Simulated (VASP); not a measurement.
Crystal: CoSi.

```xyz
8
Lattice="4.3831 0.0000 0.0000 0.0000 4.3831 0.0000 0.0000 0.0000 4.3831" Properties=species:S:1:pos:R:3 pbc="T T T"
Co    3.7436    2.8311    1.5520
Co    2.8311    1.5520    3.7436
Co    1.5520    3.7436    2.8311
Co    0.6395    0.6395    0.6395
Si    0.6861    1.5054    2.8777
Si    1.5054    2.8777    0.6861
Si    2.8777    0.6861    1.5054
Si    3.6970    3.6970    3.6970
```

```yaml
Program: VASP 6.6.1
Task: relaxation of cell and atoms
Functional: LDA
Potentials_or_basis: VASP PAW LDA potentials, release 64 (Co, Si)
Cutoff: 600 eV
k_mesh: 8 × 8 × 8
Occupations: gaussian, width 0.1 eV
Spin: no spin polarisation
```

At the start: pressure -5.3 GPa; volume 10.53 Å³/atom.

Question: How do energy, volume and symmetry change on relaxing?

Answer: Over 9 steps the energy falls by 3.7 meV/atom and the volume is 10.31 Å³/atom (-2.1 %); space group P2_13 (No. 198, to 0.1 Å) before and after.

The path:
| step | energy change (eV) | largest force (eV/Å) | pressure (GPa) | volume (Å³) |
| --- | --- | --- | --- | --- |
| 1 | 0.0000 | 0.0641 | -5.28 | 84.21 |
| 2 | 0.0306 | 0.0836 | 8.26 | 80.05 |
| 3 | -0.0299 | 0.0207 | -0.03 | 82.46 |
| 4 | -0.0299 | 0.0197 | 0.05 | 82.42 |
| 5 | -0.0300 | 0.0069 | 0.06 | 82.43 |
| 6 | -0.0300 | 0.0008 | 0.06 | 82.43 |
| 7 | -0.0300 | 0.0006 | 0.07 | 82.43 |
| 8 | -0.0300 | 0.0014 | -0.09 | 82.48 |
| 9 | -0.0300 | 0.0006 | -0.02 | 82.45 |

Final structure:
```
Co Si
1.0
     4.35241    0.00000    0.00000
     0.00000    4.35241    0.00000
     0.00000    0.00000    4.35241
Co Si
4 4
Direct
  0.85421 0.64579 0.35421
  0.64579 0.35421 0.85421
  0.35421 0.85421 0.64579
  0.14579 0.14579 0.14579
  0.15689 0.34311 0.65689
  0.34311 0.65689 0.15689
  0.65689 0.15689 0.34311
  0.84311 0.84311 0.84311
```

Run time: the LDA cell relaxation behind this (8 atoms in its input) took 17 min of wall time on one MPI rank of Intel Xeon 8259CL. Launch command: `mpirun -np 1 vasp_std > vasp.out`. The host was shared with other jobs.
